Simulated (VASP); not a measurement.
Input of a VASP 6.6.1 run:

File INCAR:

```
SYSTEM = InGaN2
  PREC = Accurate
  ENCUT = 600
  EDIFF = 1E-6
  ISMEAR = 0
  SIGMA = 0.05
  LREAL = .FALSE.
  LASPH = .TRUE.
  NELM = 120
  ALGO = Normal
  ISIF = 2
  LWAVE = .FALSE.
  LCHARG = .TRUE.
  GGA = PS
  LELF = .TRUE.
  LVHAR = .TRUE.
  NBANDS = 26
  GGA_COMPAT = .FALSE.
```

Contents of KPOINTS:

```
Automatic mesh
0
G
  6 6 4
  0 0 0
```

POSCAR

```
InGaN2
1.0
    3.3766260800      0.0000000000      0.0000000000
   -1.6883130400      2.9242442000      0.0000000000
    0.0000000000      0.0000000000      5.5516130000
In Ga N
1 1 2
Direct
    0.0000000000      0.0000000000      0.9984020000
    0.6666666667      0.3333333333      0.4953560000
    0.6666666667      0.3333333333      0.1456170000
    0.0000000000      0.0000000000      0.6022240000
```

Potentials or basis: VASP PAW PBE potentials, release 64 (In_d, Ga_d, N).

Run with:

```sh
$ cat potpaw_PBE.64/In_d/POTCAR potpaw_PBE.64/Ga_d/POTCAR potpaw_PBE.64/N/POTCAR > POTCAR
$ mpirun -np 1 vasp_std > vasp.out
```

(1) Estimate the largest force.

(2) Predict the band gap on the k mesh.

(3) Predict the pressure.

## Answers

(1) 0.099 eV/Å.

(2) 0.22 eV.

(3) -3.5 GPa.

Caveat: the cell stands under tension; semilocal functionals underestimate gaps, and a narrow one can read as zero; the PAW data sets were made with another functional, which shifts forces and pressure a little; spin-orbit coupling is left out, which moves the levels of the heavy elements.

The PBEsol single point behind this (4 atoms in its input) took 36 s on one MPI rank of Intel Xeon 8481C. The host was shared, so the time is rough.
